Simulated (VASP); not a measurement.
Here is a VASP 6.6.1 calculation.

Contents of INCAR:

```
ALGO = Normal
EDIFF = 1E-6
ENCUT = 400
GGA = PS
GGA_COMPAT = False
ISIF = 2
ISMEAR = -1
LASPH = True
LCHARG = False
LREAL = False
LWAVE = False
NBANDS = 20
NELM = 120
PREC = Accurate
SIGMA = 0.02
```

The input KPOINTS:

```
k-points
0
Gamma
  4 4 4
```

The input POSCAR:

```
SnSe2
1.0
    1.9087320000      1.1020070000      6.3233010000
   -1.9087320000      1.1020070000      6.3233010000
    0.0000000000     -2.2040140000      6.3233010000
Sn Se
1 2
Direct
   -0.0024160521     -0.0032155358      0.0046741766
    0.2469151197      0.2543336573      0.2479969097
    0.7505650700      0.7585122307      0.7455790884
```

Potentials or basis: VASP PAW PBE potentials, release 64 (Sn_d, Se).

The run is started by

```bash
$ cat potpaw_PBE.64/Sn_d/POTCAR potpaw_PBE.64/Se/POTCAR > POTCAR
$ mpirun -np 1 vasp_std > vasp.out
```

Q: Predict the pressure.

A: 0.0 GPa.

Q: What does it give for the largest force?

A: 0.330 eV/Å.

Stress tensor (GPa, compression positive):
```
 0.54 -0.02 -0.03
-0.02  0.51 -0.08
-0.03 -0.08 -1.07
```

Caveat: the k points lie up to 0.48 Å⁻¹ apart; the atoms stand as in a frame of molecular dynamics; the PAW data sets were made with another functional, which shifts forces and pressure a little.

The PBEsol single point behind this (3 atoms in its input) took 99 s (wall time) on one MPI rank of Intel Xeon 8481C. The host was shared with other jobs, which can slow a run.
